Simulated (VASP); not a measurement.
# Te2Mo2Pt (P-6m2) in VASP: single point with PBE

Aim: the single point of Te2Mo2Pt with PBE.

All numbers are computed with VASP 6.6.1; they aren't measurements. Logs are shortened: lines on timing, memory, paths and dates and some standing lists are left out, and cuts for length are marked.

**1. The cell of the first run**

It takes space group P-6m2 (No. 187, hexagonal). The conventional cell has a = 4.092 Å, b = 4.092 Å, c = 9.052 Å, α = 90.00°, β = 90.00°, γ = 120.00°. Within 3.6 Å of Te (site symmetry 3m) lie 1 Pt at 2.75 Å and 3 Mo at 2.81 Å and 1 Te at 3.55 Å. Within 3.3 Å of Mo (site symmetry 3m) lie 1 Mo at 2.46 Å and 3 Pt at 2.66 Å and 3 Te at 2.81 Å. Pt (site symmetry -6m2) has 6 Mo at 2.66 Å and 2 Te at 2.75 Å within 3.5 Å.

The cell was generated, and may not be a known phase.

**2. Single point, PBE**

File INCAR:

```
SYSTEM = Te2Mo2Pt
ALGO     = Normal         ! electronic algorithm
EDIFF    = 1E-6           ! SCF threshold, eV
ENCUT    = 500            ! plane-wave cutoff, eV
GGA      = PE             ! functional
GGA_COMPAT= .False.      
ISIF     = 2              ! what is computed and relaxed
ISMEAR   = 0              ! smearing method
LASPH    = .True.         ! aspherical terms in the spheres
LCHARG   = .False.        ! write CHGCAR
LREAL    = .False.        ! projectors in reciprocal space
LWAVE    = .False.        ! write WAVECAR
NBANDS   = 33             ! bands
NELM     = 120            ! most SCF steps
PREC     = Accurate       ! precision mode
SIGMA    = 0.2            ! smearing width, eV
```

File KPOINTS:

```
k-points
0
Gamma
  4 4 2
  0 0 0
```

File POSCAR:

```
Te2Mo2Pt
1.0
    4.0917247739      0.0000000026      0.0000000000
   -2.0458623892      3.5435375982      0.0000000000
    0.0000000000      0.0000000000      9.0519437264
Te Mo Pt
2 2 1
Direct
    0.6666666667      0.3333333333      0.8039843067
    0.6666666667      0.3333333333      0.1960156933
    0.0000000000      0.0000000000      0.3639395569
    0.0000000000      0.0000000000      0.6360604431
    0.6666666667      0.3333333333      0.5000000000
```

Potentials or basis: VASP PAW PBE potentials, release 64 (Te, Mo_sv, Pt).

On the command line:

```console
cat potpaw_PBE.64/Te/POTCAR potpaw_PBE.64/Mo_sv/POTCAR potpaw_PBE.64/Pt/POTCAR > POTCAR
mpirun -np 1 vasp_std > vasp.out
```

OUTCAR:

```text
SYSTEM = Te2Mo2Pt
   EDIFF = 1E-6
   ENCUT = 500
   GGA = PE
   ISIF = 2
   ISMEAR = 0
   LASPH = .True.
   LREAL = .False.
   NELM = 120
   PREC = Accurate

 ion  position               nearest neighbor table
   1  0.667  0.333  0.804-   5 2.75   4 2.81   4 2.81   4 2.81   2 3.55
   2  0.667  0.333  0.196-   5 2.75   3 2.81   3 2.81   3 2.81   1 3.55
   3  0.000  0.000  0.364-   4 2.46   5 2.66   5 2.66   5 2.66   2 2.81   2 2.81   2 2.81
   4  0.000  0.000  0.636-   3 2.46   5 2.66   5 2.66   5 2.66   1 2.81   1 2.81   1 2.81
   5  0.667  0.333  0.500-   3 2.66   4 2.66   3 2.66   4 2.66   3 2.66   4 2.66   1 2.75   2 2.75

  LATTYP: Found a hexagonal cell.
 ALAT       =     4.0917247739
 C/A-ratio  =     2.2122562554

  Lattice vectors:

 A1 = (   4.0917247739,   0.0000000026,   0.0000000000)
 A2 = (  -2.0458623892,   3.5435375982,   0.0000000000)
 A3 = (   0.0000000000,   0.0000000000,   9.0519437264)

Analysis of symmetry for initial positions (statically):
=====================================================================
 Subroutine PRICEL returns:
 Original cell was already a primitive cell.

 Routine SETGRP: Setting up the symmetry group for a
 hexagonal supercell.

 Subroutine GETGRP returns: Found 12 space group operations
 (whereof 12 operations were pure point group operations)
 out of a pool of 24 trial point group operations.

The static configuration has the point symmetry D_3h.

Analysis of symmetry for dynamics (positions and initial velocities):
=====================================================================
 Subroutine PRICEL returns:
 Original cell was already a primitive cell.

 Routine SETGRP: Setting up the symmetry group for a
 hexagonal supercell.

 Subroutine GETGRP returns: Found 12 space group operations
 (whereof 12 operations were pure point group operations)
 out of a pool of 24 trial point group operations.

The dynamic configuration has the point symmetry D_3h.

 Subroutine INISYM returns: Found 12 space group operations
 (whereof 12 operations are pure point group operations),
 and found     1 'primitive' translations

----------------------------------------------------------------------------------------

                                     Primitive cell

  volume of cell :     131.2458

  direct lattice vectors                    reciprocal lattice vectors
     4.091724774  0.000000003  0.000000000     0.244395714  0.141101932  0.000000000
    -2.045862389  3.543537598  0.000000000    -0.000000000  0.282203863  0.000000000
     0.000000000  0.000000000  9.051943726     0.000000000  0.000000000  0.110473510

  length of vectors
     4.091724774  4.091724774  9.051943726     0.282203863  0.282203863  0.110473510

  position of ions in fractional coordinates (direct lattice)
     0.666666667  0.333333333  0.803984307
     0.666666667  0.333333333  0.196015693
     0.000000000  0.000000000  0.363939557
     0.000000000  0.000000000  0.636060443
     0.666666667  0.333333333  0.500000000

  ion indices of the primitive-cell ions
   primitive index   ion index
                 1           1
                 2           2
                 3           3
                 4           4
                 5           5

----------------------------------------------------------------------------------------

 KPOINTS: k-points

Automatic generation of k-mesh.
 Grid dimensions read from file:
 generate k-points for:    4    4    2

 Generating k-lattice:

  Cartesian coordinates                     Fractional coordinates (reciprocal lattice)
     0.061098929  0.035275483  0.000000000     0.250000000  0.000000000  0.000000000
    -0.000000000  0.070550966  0.000000000     0.000000000  0.250000000  0.000000000
     0.000000000  0.000000000  0.055236755     0.000000000  0.000000000  0.500000000

  Length of vectors
     0.070550966  0.070550966  0.055236755

  Shift w.r.t. Gamma in fractional coordinates (k-lattice)
     0.000000000  0.000000000  0.000000000

 Subroutine IBZKPT returns following result:
 ===========================================

 Found      8 irreducible k-points:

 Following reciprocal coordinates:
            Coordinates               Weight
  0.000000  0.000000  0.000000      1.000000
  0.250000  0.000000  0.000000      6.000000
  0.500000  0.000000  0.000000      3.000000
  0.250000  0.250000  0.000000      6.000000
  0.000000  0.000000  0.500000      1.000000
  0.250000  0.000000  0.500000      6.000000
  0.500000  0.000000  0.500000      3.000000
  0.250000  0.250000  0.500000      6.000000
   k-points           NKPTS =      8   k-points in BZ     NKDIM =      8   number of bands    NBANDS=     33
   number of dos      NEDOS =    301   number of ions     NIONS =      5
   total plane-waves  NPLWV =  63000
   dimension x,y,z NGX =    30 NGY =   30 NGZ =   70
   dimension x,y,z NGXF=    60 NGYF=   60 NGZF=  140
   ions per type =               2   2   1
   NGX,Y,Z   is equivalent  to a cutoff of  12.19, 12.19, 12.86 a.u.
   NGXF,Y,Z  is equivalent  to a cutoff of  24.38, 24.38, 25.71 a.u.
 SYSTEM =  Te2Mo2Pt
   PREC   = accura    normal or accurate (medium, high low for compatibility)
   ISTART =      0    job   : 0-new  1-cont  2-samecut
   ICHARG =      2    charge: 1-file 2-atom 10-const
   ISPIN  =      1    spin polarized calculation?
   LNONCOLLINEAR =      F non collinear calculations
   LSORBIT =      F    spin-orbit coupling
   LASPH  =      T    aspherical Exc in radial PAW
   ENCUT  =  500.0 eV  36.75 Ry    6.06 a.u.   7.46  7.46 16.50*2*pi/ulx,y,z
   NELM   =    120;   NELMIN=  2; NELMDL= -5     # of ELM steps
   EDIFF  = 0.1E-05   stopping-criterion for ELM
   LREAL  =      F    real-space projection
   EDIFFG = 0.1E-04   stopping-criterion for IOM
   NSW    =      0    number of steps for IOM
   IBRION =     -1    ionic relax: 0-MD 1-quasi-New 2-CG
   NFREE  =      0    steps in history (QN), initial steepest desc. (CG)
   ISIF   =      2    stress and relaxation
   ISYM   =      2    0-nonsym 1-usesym 2-fastsym
   POTIM  = 0.5000    time-step for ionic-motion
   TEBEG  =    0.0;   TEEND  =   0.0 temperature during run
   PSTRESS=    0.0 pullay stress
   NELECT =      50.0000    total number of electrons
   NUPDOWN=      -1.0000    fix difference up-down
   EMIN   =  10.00;   EMAX   =-10.00  energy-range for DOS
   EFERMI =   0.00;   METHOD = LEGACY
   ISMEAR =     0;   SIGMA  =   0.20  broadening in eV -4-tet -1-fermi 0-gaus
   EFERMI_NEDOS =   21; number of points for ismear=-14 and -15
   IALGO  =     38    algorithm
   IMIX   =      4    mixing-type and parameters
     AMIX     =   0.40;   BMIX     =  1.00
     AMIX_MAG =   1.60;   BMIX_MAG =  1.00
  volume/ion in A,a.u.               =      26.25       177.14
  Fermi-wavevector in a.u.,A,eV,Ry     =   1.186779  2.242686 19.163039  1.408444
  Thomas-Fermi vector in A             =   2.322944
   LORBIT       =      0    0 simple, 1 ext, 2 COOP (PROOUT), +10 PAW based schemes
   GGA     = PE    functional components
   LHFCALC =     F    Hartree Fock is set to
   AEXX    =    0.0000 exact exchange contribution
   IVDW    =     0    specifies the selected vdW correction
   LEPSILON=     F    determine dielectric tensor
   LRPA    =     F    only Hartree local field effects (RPA)
 non-spin polarized calculation
 Gauss-broadening in eV      SIGMA  =   0.20
  energy-cutoff  :      500.00
  volume of cell :      131.25
 maximum number of plane-waves:      3356
 NGX is ok and might be reduce to    30

 number of electron      49.9999999 magnetization

 Free energy of the ion-electron system (eV)
  ---------------------------------------------------
  ext. energy  EPLUGINS =         0.00000000
  ---------------------------------------------------
  free energy    TOTEN  =       -33.97271323 eV

  energy without entropy =      -33.88619523  energy(sigma->0) =      -33.92945423

 E-fermi :   7.1584     XC(G=0):  -9.9700

 val. band max:        7.0545041174   @ k =   0.0000   0.0000   0.0000
 cond. band min:       7.1643454041   @ k =   0.2500   0.2500   0.0000
 fundamental gap:      0.1098412867
 Fermi energy:         7.1583605947

 k-point     1 :       0.0000    0.0000    0.0000
  band No.  band energies     occupation
      1     -54.2988      2.00000
      2     -54.1316      2.00000
      3     -28.7695      2.00000
      4     -28.4494      2.00000
      5     -28.4494      2.00000
      6     -28.3125      2.00000
[... 25 lines left out ...]
     32       9.6958      0.00000
     33      10.9869      0.00000

 k-point     2 :       0.2500    0.0000    0.0000
  band No.  band energies     occupation
      1     -54.2978      2.00000
      2     -54.1315      2.00000
      3     -28.7654      2.00000
      4     -28.4629      2.00000
      5     -28.4505      2.00000
      6     -28.3211      2.00000
[... 25 lines left out ...]
     32       9.8051      0.00000
     33      11.0586      0.00000

 k-point     3 :       0.5000    0.0000    0.0000
  band No.  band energies     occupation
      1     -54.2969      2.00000
      2     -54.1313      2.00000
      3     -28.7613      2.00000
      4     -28.4764      2.00000
      5     -28.4516      2.00000
      6     -28.3296      2.00000
[... 25 lines left out ...]
     32      10.0186      0.00000
     33      10.0460      0.00000

 k-point     4 :       0.2500    0.2500    0.0000
  band No.  band energies     occupation
      1     -54.2969      2.00000
      2     -54.1313      2.00000
      3     -28.7613      2.00000
      4     -28.4722      2.00000
      5     -28.4558      2.00000
      6     -28.3272      2.00000
[... 25 lines left out ...]
     32       9.8413      0.00000
     33      10.6338      0.00000

 k-point     5 :       0.0000    0.0000    0.5000
  band No.  band energies     occupation
      1     -54.2988      2.00000
      2     -54.1316      2.00000
      3     -28.7695      2.00000
      4     -28.4494      2.00000
      5     -28.4494      2.00000
      6     -28.3125      2.00000
[... 25 lines left out ...]
     32       9.3633      0.00000
     33      10.4083      0.00000

 k-point     6 :       0.2500    0.0000    0.5000
  band No.  band energies     occupation
      1     -54.2979      2.00000
      2     -54.1315      2.00000
      3     -28.7654      2.00000
      4     -28.4629      2.00000
      5     -28.4505      2.00000
      6     -28.3211      2.00000
[... 25 lines left out ...]
     32       9.9790      0.00000
     33      11.6723      0.00000

 k-point     7 :       0.5000    0.0000    0.5000
  band No.  band energies     occupation
      1     -54.2968      2.00000
      2     -54.1313      2.00000
      3     -28.7613      2.00000
      4     -28.4764      2.00000
      5     -28.4516      2.00000
      6     -28.3296      2.00000
[... 25 lines left out ...]
     32       9.6798      0.00000
     33      11.0148      0.00000

 k-point     8 :       0.2500    0.2500    0.5000
  band No.  band energies     occupation
      1     -54.2969      2.00000
      2     -54.1313      2.00000
      3     -28.7613      2.00000
      4     -28.4722      2.00000
      5     -28.4558      2.00000
      6     -28.3272      2.00000
[... 25 lines left out ...]
     32       9.4491      0.00000
     33      11.6320      0.00000

------------------------ aborting loop because EDIFF is reached ----------------------------------------

  FORCE on cell =-STRESS in cart. coord.  units (eV):
  Direction    XX          YY          ZZ          XY          YZ          ZX
  --------------------------------------------------------------------------------------
  -------------------------------------------------------------------------------------
  Total       -0.2863813     -0.2863813     -0.1582207     -0.0000000      0.0000000      0.0000000
  in kB       -3.4959874     -3.4959874     -1.9314729     -0.0000000      0.0000000      0.0000000
  external PRESSURE =      -2.9744826 kB  Pullay stress =       0.0000000 kB

 VOLUME and BASIS-vectors are now :
 -----------------------------------------------------------------------------
  energy-cutoff  :      500.00
  volume of cell :      131.25
      direct lattice vectors                 reciprocal lattice vectors
     4.091724774  0.000000003  0.000000000     0.244395714  0.141101932  0.000000000
    -2.045862389  3.543537598  0.000000000    -0.000000000  0.282203863  0.000000000
     0.000000000  0.000000000  9.051943726     0.000000000  0.000000000  0.110473510

 POSITION                                       TOTAL-FORCE (eV/Angst)
 -----------------------------------------------------------------------------------
      2.04586      1.18118      7.27762        -0.000000     -0.000000     -0.007290
      2.04586      1.18118      1.77432        -0.000000     -0.000000      0.007290
      0.00000      0.00000      3.29436        -0.000000      0.000000     -0.039447
      0.00000      0.00000      5.75758         0.000000      0.000000      0.039447
      2.04586      1.18118      4.52597         0.000000     -0.000000      0.000000
 -----------------------------------------------------------------------------------
    total drift:                               -0.000000      0.000000      0.000000

  FREE ENERGIE OF THE ION-ELECTRON SYSTEM (eV)
  ---------------------------------------------------
  free  energy   TOTEN  =       -33.9727132323 eV

  energy  without entropy=      -33.8861952349  energy(sigma->0) =      -33.92945423
```

Run time: 72 s. Hardware: 1 thread of Intel Xeon 8481C, shared host; peak memory 0.25 GiB.

Results:

```yaml
Free_energy: -33.9727 eV
Pressure: -0.3 GPa
Largest_force: 0.039 eV/Å
Band_gap_on_the_k_mesh: zero (bands 25 and 26 overlap by 0.73 eV)
```

Forces on the atoms (eV/Å):
```
Te   0.000  0.000 -0.007
Te   0.000  0.000  0.007
Mo   0.000  0.000 -0.039
Mo   0.000  0.000  0.039
Pt   0.000  0.000  0.000
```

Levels at points of the mesh, in eV from the Fermi level:
| k point | band 22 | band 23 | band 24 | band 25 | band 26 | band 27 | band 28 | band 29 |
| --- | --- | --- | --- | --- | --- | --- | --- | --- |
| (0.00, 0.00, 0.00) | -1.67 | -1.05 | -1.05 | -0.10 | 0.98 | 0.98 | 1.48 | 1.48 |
| (0.50, 0.00, 0.00) | -2.18 | -1.84 | -0.65 | -0.51 | -0.12 | 0.17 | 0.37 | 1.07 |
| (0.00, 0.00, 0.50) | -1.51 | -1.01 | -1.01 | 0.61 | 0.97 | 0.97 | 1.81 | 1.81 |
| (0.50, 0.00, 0.50) | -1.95 | -1.76 | -0.63 | -0.54 | 0.24 | 0.36 | 0.49 | 1.03 |

Caveat: the k points lie up to 0.44 Å⁻¹ apart, too coarse for converged energies and pressures of a metal; spin-orbit coupling is left out, which moves the levels of the heavy elements; this functional lacks dispersion, which binds layers or chains, so the pressure and a relaxed spacing across them are unreliable.

The gap in the log of VASP goes by the Fermi energy; the results here count the filled bands.